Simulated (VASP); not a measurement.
# Si8H2F in VASP: a series of runs

Runs on Si8H2F. Level: PBE. Tasks: single point.

All numbers are computed with VASP 6.6.1; they aren't measurements. Logs are shortened: lines on timing, memory, paths and dates and some standing lists are left out, and cuts for length are marked.

### 1 The cell of the first run

The cell holds a slab with vacuum, 22 atoms: a = 7.679 Å, b = 7.679 Å, c = 18.419 Å, α = 90.00°, β = 90.00°, γ = 60.00°.

### 2 Single point, PBE

The input, INCAR:

```
PREC = Accurate
ENCUT = 520
EDIFF = 1E-6
ISMEAR = -1
SIGMA = 0.05
LREAL = False
LASPH = True
NELM = 120
ALGO = Normal
ISIF = 2
LWAVE = False
LCHARG = True
GGA = PE
LELF = True
LVHAR = True
NBANDS = 58
GGA_COMPAT = False
NELMDL = -8
```

The input, KPOINTS:

```
regular mesh
0
Gamma
  2 2 1
```

The input, POSCAR:

```
Si8H2F
1.0
    7.6791800000      0.0000000000      0.0000000000
    3.8395900000      6.6503650000      0.0000000000
    0.0000000000      0.0000000000     18.4187650000
H Si F
4 16 2
Direct
    0.1666668792      0.1666675438      0.0542924566
    0.6666681814      0.1666675438      0.0542924566
    0.1666662146      0.6666701752      0.0542924566
    0.6666675168      0.6666701752      0.0542924566
    0.1666668792      0.1666675438      0.1357311416
    0.6666681814      0.1666675438      0.1357311416
    0.1666662146      0.6666701752      0.1357311416
    0.6666675168      0.6666701752      0.1357311416
   -0.1644668317      0.2996076155      0.1786601870
    0.3370312976      0.3421917444      0.1803703994
   -0.1593145829      0.8195941125      0.1828027015
    0.3567926274      0.8157446997      0.1786276116
    0.0316942036      0.1418418388      0.2994066106
    0.5216255690      0.1316920199      0.2965182519
   -0.0267104221      0.7211483881      0.3065786441
    0.4848952779      0.6762185233      0.3013177051
    0.1752858528     -0.1670885733      0.3746179508
    0.6857881711     -0.2025452738      0.3689661060
    0.1689770313      0.3542813064      0.2926906337
    0.6851119004      0.3149300828      0.2921911431
    0.5834332640     -0.0069770607      0.4295944924
    0.7279894414     -0.3643258678      0.4403715450
```

Potentials or basis: VASP PAW PBE potentials, release 64 (H, Si, F).

On the command line:

```bash
> cat potpaw_PBE.64/H/POTCAR potpaw_PBE.64/Si/POTCAR potpaw_PBE.64/F/POTCAR > POTCAR
> mpirun -np 1 vasp_std > vasp.out
```

OUTCAR:

```text
PREC = Accurate
   ENCUT = 520
   EDIFF = 1E-6
   ISMEAR = -1
   LREAL = False
   LASPH = True
   NELM = 120
   ISIF = 2
   GGA = PE
   NELMDL = -8

 ion  position               nearest neighbor table
   1  0.167  0.167  0.054-   5 1.50
   2  0.667  0.167  0.054-   6 1.50
   3  0.167  0.667  0.054-   7 1.50
   4  0.667  0.667  0.054-   8 1.50
   5  0.167  0.167  0.136-   1 1.50   9 2.35  10 2.44  12 2.47
   6  0.667  0.167  0.136-   2 1.50   9 2.16  10 2.34  11 2.47  20 3.13
   7  0.167  0.667  0.136-   3 1.50  10 2.31  11 2.34  12 2.40
   8  0.667  0.667  0.136-   4 1.50  12 2.21  11 2.34   9 2.57
   9  0.836  0.300  0.179-   6 2.16   5 2.35  20 2.36   8 2.57  13 2.62
  10  0.337  0.342  0.180-   7 2.31   6 2.34  19 2.42   5 2.44  14 2.63
  11  0.841  0.820  0.183-   7 2.34   8 2.34  15 2.46   6 2.47
  12  0.357  0.816  0.179-   8 2.21   7 2.40   5 2.47  16 2.48
  13  0.032  0.142  0.299-  20 2.31  19 2.35  17 2.48   9 2.62
  14  0.522  0.132  0.297-  20 2.31  19 2.37  18 2.59  10 2.63
  15  0.973  0.721  0.307-  18 2.29  19 2.45  11 2.46  17 2.46
  16  0.485  0.676  0.301-  20 2.41  17 2.46  12 2.48  18 2.50
  17  0.175  0.833  0.375-  15 2.46  16 2.46  13 2.48
  18  0.686  0.797  0.369-  21 1.71  22 1.72  15 2.29  16 2.50  14 2.59
  19  0.169  0.354  0.293-  13 2.35  14 2.37  10 2.42  15 2.45
  20  0.685  0.315  0.292-  14 2.31  13 2.31   9 2.36  16 2.41   6 3.13
  21  0.583  0.993  0.430-  18 1.71
  22  0.728  0.636  0.440-  18 1.72

  LATTYP: Found a hexagonal cell.
 ALAT       =     7.6791800344
 C/A-ratio  =     2.3985327753

  Lattice vectors:

 A1 = (  -3.8395900000,  -6.6503650000,   0.0000000000)
 A2 = (   7.6791800000,   0.0000000000,   0.0000000000)
 A3 = (   0.0000000000,   0.0000000000,  18.4187650000)

Analysis of symmetry for initial positions (statically):
=====================================================================
 Subroutine PRICEL returns:
 Original cell was already a primitive cell.

 Routine SETGRP: Setting up the symmetry group for a
 hexagonal supercell.

 Subroutine GETGRP returns: Found  1 space group operations
 (whereof  1 operations were pure point group operations)
 out of a pool of 24 trial point group operations.

The static configuration has the point symmetry C_1 .

Analysis of symmetry for dynamics (positions and initial velocities):
=====================================================================
 Subroutine PRICEL returns:
 Original cell was already a primitive cell.

 Routine SETGRP: Setting up the symmetry group for a
 hexagonal supercell.

 Subroutine GETGRP returns: Found  1 space group operations
 (whereof  1 operations were pure point group operations)
 out of a pool of 24 trial point group operations.

The dynamic configuration has the point symmetry C_1 .

 Subroutine INISYM returns: Found  1 space group operations
 (whereof  1 operations are pure point group operations),
 and found     1 'primitive' translations

----------------------------------------------------------------------------------------

                                     Primitive cell

  volume of cell :     940.6344

  direct lattice vectors                    reciprocal lattice vectors
     7.679180000  0.000000000  0.000000000     0.130222237 -0.075183843  0.000000000
     3.839590000  6.650365000  0.000000000     0.000000000  0.150367687  0.000000000
     0.000000000  0.000000000 18.418765000     0.000000000  0.000000000  0.054292457

  length of vectors
     7.679180000  7.679180034 18.418765000     0.150367687  0.150367687  0.054292457

  position of ions in fractional coordinates (direct lattice)
     0.166666879  0.166667544  0.054292457
     0.666668181  0.166667544  0.054292457
     0.166666215  0.666670175  0.054292457
     0.666667517  0.666670175  0.054292457
     0.166666879  0.166667544  0.135731142
     0.666668181  0.166667544  0.135731142
[... 14 lines left out ...]
     0.583433264  0.993022939  0.429594492
     0.727989441  0.635674132  0.440371545

  ion indices of the primitive-cell ions
   primitive index   ion index
                 1           1
                 2           2
                 3           3
                 4           4
                 5           5
                 6           6
[... 14 lines left out ...]
                21          21
                22          22

----------------------------------------------------------------------------------------

 KPOINTS: regular mesh

Automatic generation of k-mesh.
 Grid dimensions read from file:
 generate k-points for:    2    2    1

 Generating k-lattice:

  Cartesian coordinates                     Fractional coordinates (reciprocal lattice)
     0.065111119 -0.037591922  0.000000000     0.500000000 -0.000000000  0.000000000
     0.000000000  0.075183843  0.000000000     0.000000000  0.500000000  0.000000000
     0.000000000  0.000000000  0.054292457     0.000000000  0.000000000  1.000000000

  Length of vectors
     0.075183844  0.075183843  0.054292457

  Shift w.r.t. Gamma in fractional coordinates (k-lattice)
     0.000000000  0.000000000  0.000000000

 Subroutine IBZKPT returns following result:
 ===========================================

 Found      4 irreducible k-points:

 Following reciprocal coordinates:
            Coordinates               Weight
  0.000000  0.000000  0.000000      1.000000
  0.500000  0.000000  0.000000      1.000000
  0.500000  0.500000  0.000000      1.000000
  0.000000  0.500000  0.000000      1.000000
   k-points           NKPTS =      4   k-points in BZ     NKDIM =      4   number of bands    NBANDS=     58
   number of dos      NEDOS =    301   number of ions     NIONS =     22
   total plane-waves  NPLWV = 504000
   dimension x,y,z NGX =    60 NGY =   60 NGZ =  140
   dimension x,y,z NGXF=   120 NGYF=  120 NGZF=  280
   ions per type =               4  16   2
   NGX,Y,Z   is equivalent  to a cutoff of  12.99, 12.99, 12.64 a.u.
   NGXF,Y,Z  is equivalent  to a cutoff of  25.98, 25.98, 25.27 a.u.
 SYSTEM =  unknown system
   PREC   = accura    normal or accurate (medium, high low for compatibility)
   ISTART =      0    job   : 0-new  1-cont  2-samecut
   ICHARG =      2    charge: 1-file 2-atom 10-const
   ISPIN  =      1    spin polarized calculation?
   LNONCOLLINEAR =      F non collinear calculations
   LSORBIT =      F    spin-orbit coupling
   LASPH  =      T    aspherical Exc in radial PAW
   ENCUT  =  520.0 eV  38.22 Ry    6.18 a.u.  14.28 14.28 34.25*2*pi/ulx,y,z
   NELM   =    120;   NELMIN=  2; NELMDL= -8     # of ELM steps
   EDIFF  = 0.1E-05   stopping-criterion for ELM
   LREAL  =      F    real-space projection
   EDIFFG = 0.1E-04   stopping-criterion for IOM
   NSW    =      0    number of steps for IOM
   IBRION =     -1    ionic relax: 0-MD 1-quasi-New 2-CG
   NFREE  =      0    steps in history (QN), initial steepest desc. (CG)
   ISIF   =      2    stress and relaxation
   ISYM   =      2    0-nonsym 1-usesym 2-fastsym
   POTIM  = 0.5000    time-step for ionic-motion
   TEBEG  =    0.0;   TEEND  =   0.0 temperature during run
   PSTRESS=    0.0 pullay stress
   NELECT =      82.0000    total number of electrons
   NUPDOWN=      -1.0000    fix difference up-down
   EMIN   =  10.00;   EMAX   =-10.00  energy-range for DOS
   EFERMI =   0.00;   METHOD = LEGACY
   ISMEAR =    -1;   SIGMA  =   0.05  broadening in eV -4-tet -1-fermi 0-gaus
   EFERMI_NEDOS =   21; number of points for ismear=-14 and -15
   IALGO  =     38    algorithm
   IMIX   =      4    mixing-type and parameters
     AMIX     =   0.40;   BMIX     =  1.00
     AMIX_MAG =   1.60;   BMIX_MAG =  1.00
  volume/ion in A,a.u.               =      42.76       288.53
  Fermi-wavevector in a.u.,A,eV,Ry     =   0.725893  1.371739  7.169187  0.526920
  Thomas-Fermi vector in A             =   1.816729
   LORBIT       =      0    0 simple, 1 ext, 2 COOP (PROOUT), +10 PAW based schemes
   GGA     = PE    functional components
   LHFCALC =     F    Hartree Fock is set to
   AEXX    =    0.0000 exact exchange contribution
   IVDW    =     0    specifies the selected vdW correction
   LEPSILON=     F    determine dielectric tensor
   LRPA    =     F    only Hartree local field effects (RPA)
 non-spin polarized calculation
  energy-cutoff  :      520.00
  volume of cell :      940.63
 maximum number of plane-waves:     25382
 NGX is ok and might be reduce to    60
   NGX = 29   NGY = 29   NGZ = 69

 number of electron      82.0000004 magnetization

 Free energy of the ion-electron system (eV)
  ---------------------------------------------------
  ext. energy  EPLUGINS =         0.00000000
  ---------------------------------------------------
  free energy    TOTEN  =      -103.94310630 eV

  energy without entropy =     -103.91747299  energy(sigma->0) =     -103.93028965

 E-fermi :  -1.1620     XC(G=0):  -4.2796

 val. band max:       -1.2322240079   @ k =   0.0000   0.0000   0.0000
 cond. band min:      -1.0903002095   @ k =   0.0000   0.0000   0.0000
 fundamental gap:      0.1419237984
 Fermi energy:        -1.1620248933

 k-point     1 :       0.0000    0.0000    0.0000
  band No.  band energies     occupation
      1     -25.5125      2.00000
      2     -24.5365      2.00000
      3     -13.2982      2.00000
      4     -11.3891      2.00000
      5     -11.2518      2.00000
      6     -10.9746      2.00000
[... 45 lines left out ...]
     52       1.3082      0.00000
     53       1.4761      0.00000

 k-point     2 :       0.5000    0.0000    0.0000
  band No.  band energies     occupation
      1     -25.5126      2.00000
      2     -24.5366      2.00000
      3     -12.7217      2.00000
      4     -12.4622      2.00000
      5     -11.2154      2.00000
      6     -10.9962      2.00000
[... 45 lines left out ...]
     52       2.0809      0.00000
     53       2.2185      0.00000

 k-point     3 :       0.5000    0.5000    0.0000
  band No.  band energies     occupation
      1     -25.5125      2.00000
      2     -24.5366      2.00000
      3     -12.7645      2.00000
      4     -12.4485      2.00000
      5     -11.1117      2.00000
      6     -10.9724      2.00000
[... 45 lines left out ...]
     52       2.0613      0.00000
     53       2.4189      0.00000

 k-point     4 :       0.0000    0.5000    0.0000
  band No.  band energies     occupation
      1     -25.5126      2.00000
      2     -24.5366      2.00000
      3     -12.9712      2.00000
      4     -12.0320      2.00000
      5     -11.2889      2.00000
      6     -10.9554      2.00000
[... 45 lines left out ...]
     52       1.9097      0.00000
     53       2.2686      0.00000
 [bands above 53 left out]

------------------------ aborting loop because EDIFF is reached ----------------------------------------

  FORCE on cell =-STRESS in cart. coord.  units (eV):
  Direction    XX          YY          ZZ          XY          YZ          ZX
  --------------------------------------------------------------------------------------
  -------------------------------------------------------------------------------------
  Total        4.7008860     -5.5604162     -2.9196424      0.5574533      7.7702016     -2.7874369
  in kB        8.0069933     -9.4710264     -4.9730108      0.9495071     13.2349417     -4.7478259
  external PRESSURE =      -2.1456813 kB  Pullay stress =       0.0000000 kB

 VOLUME and BASIS-vectors are now :
 -----------------------------------------------------------------------------
  energy-cutoff  :      520.00
  volume of cell :      940.63
      direct lattice vectors                 reciprocal lattice vectors
     7.679180000  0.000000000  0.000000000     0.130222237 -0.075183843  0.000000000
     3.839590000  6.650365000  0.000000000     0.000000000  0.150367687  0.000000000
     0.000000000  0.000000000 18.418765000     0.000000000  0.000000000  0.054292457

 POSITION                                       TOTAL-FORCE (eV/Angst)
 -----------------------------------------------------------------------------------
      1.91980      1.10840      1.00000        -0.177538     -0.168224     -0.166531
      5.75940      1.10840      1.00000        -0.208264     -0.149686     -0.184367
      3.83960      4.43360      1.00000         0.086165     -0.137374     -0.070222
      7.67920      4.43360      1.00000         0.341613     -0.162687     -0.161136
      1.91980      1.10840      2.50000         0.674969     -0.634217      0.579703
      5.75940      1.10840      2.50000        -1.515409     -1.881878     -0.543217
[... 14 lines left out ...]
      8.29309      6.60396      7.91260         0.157016     -0.356055     -1.045304
      8.03109      4.22747      8.11110         0.466843      0.435927     -1.332829
 -----------------------------------------------------------------------------------
    total drift:                                0.000252      0.000472      0.001755

  FREE ENERGIE OF THE ION-ELECTRON SYSTEM (eV)
  ---------------------------------------------------
  free  energy   TOTEN  =      -103.9431063004 eV

  energy  without entropy=     -103.9174729934  energy(sigma->0) =     -103.93028965
```

It took 14 min on 1 thread of Intel Xeon 8259CL, shared host; peak memory 1 GiB.

Results:

```yaml
Free_energy: -103.9431 eV
Largest_force: 2.909 eV/Å
Band_gap_on_the_k_mesh: 0.14 eV
```

Forces on the atoms (eV/Å):
```
H   -0.178 -0.168 -0.167
H   -0.208 -0.150 -0.184
H    0.086 -0.137 -0.070
H    0.342 -0.163 -0.161
Si   0.675 -0.634  0.580
Si  -1.515 -1.882 -0.543
Si   0.548  0.494 -0.046
Si   0.945 -1.604 -0.357
Si   1.755  2.307 -0.246
Si  -1.152 -0.736 -0.411
Si   0.153  0.389  0.358
Si  -0.893  0.519  0.957
Si  -0.365 -0.477  0.900
Si  -0.743  0.242 -0.083
Si   0.629  0.013 -0.412
Si  -0.114  1.038 -0.039
Si  -0.094  0.246 -1.006
Si  -1.809 -0.713  2.023
Si   0.793  0.290  0.503
Si   0.521  1.048  0.783
F    0.157 -0.356 -1.045
F    0.467  0.436 -1.333
```

Caveat: the k points lie up to 0.47 Å⁻¹ apart; the atoms stand as in a frame of molecular dynamics; there is no dipole correction, which matters where the two faces differ.

[end of part 1 of 2]
